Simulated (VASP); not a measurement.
Set up this calculation in VASP 6.6.1, as the native input.

```
Task                   : single point
Functional             : PBE
Potentials or basis    : VASP PAW PBE potentials, release 64 (Mg, Ga_d, O)
Cutoff                 : 600 eV
k mesh                 : 3 × 3 × 3
Occupations            : gaussian, width 0.15 eV
Spin                   : no spin polarisation
Dipole correction      : no
Further INCAR settings : ALGO = Normal; EDIFF = 1e-06; NBANDS = 33
```

The structure of Mg2Ga2O3 lies in POSCAR:

```
Mg2Ga2O3
1.0
    2.9240545555      1.6882036832      3.6078128545
   -2.9240545555      1.6882036832      3.6078128545
    0.0000000000     -3.3764073710      3.6078128524
Mg Ga O
2 2 3
Direct
    0.7503987488      0.7503987488      0.7503987488
    0.2496012512      0.2496012512      0.2496012512
    0.5000000000      0.5000000000      0.5000000000
    0.0000000000      0.0000000000      0.0000000000
    0.0000000000      0.0000000000      0.5000000000
    0.5000000000      0.0000000000      0.0000000000
    0.0000000000      0.5000000000      0.0000000000
```

The cell was generated, and may not be a known phase.

These files were run (other wordings do the same):

INCAR

```
PREC     = Accurate       # precision mode
ENCUT    = 600            # plane-wave cutoff, eV
EDIFF    = 1E-6           # SCF threshold, eV
ISMEAR   = 0              # smearing method
SIGMA    = 0.15           # smearing width, eV
LREAL    = False          # projectors in reciprocal space
LASPH    = True           # aspherical terms in the spheres
NELM     = 120            # most SCF steps
ALGO     = Normal         # electronic algorithm
ISIF     = 2              # what is computed and relaxed
LWAVE    = False          # write WAVECAR
LCHARG   = False          # write CHGCAR
GGA      = PE             # functional
NBANDS   = 33             # bands
GGA_COMPAT= False
```

KPOINTS

```
Automatic mesh
0
Gamma
  3 3 3
```

Potentials or basis: VASP PAW PBE potentials, release 64 (Mg, Ga_d, O).

Run with:

```bash
$ cat potpaw_PBE.64/Mg/POTCAR potpaw_PBE.64/Ga_d/POTCAR potpaw_PBE.64/O/POTCAR > POTCAR
$ mpirun -np 1 vasp_std > vasp.out
```

Results of the run:

```yaml
Pressure: -0.2 GPa
Largest_force: 0.007 eV/Å
Band_gap_on_the_k_mesh: zero (bands 24 and 25 overlap by 0.01 eV)
```

Caveat: the k points lie up to 0.46 Å⁻¹ apart.

It took 32 s on 1 thread of Intel Xeon 8481C (shared host), peak memory 0.24 GiB.
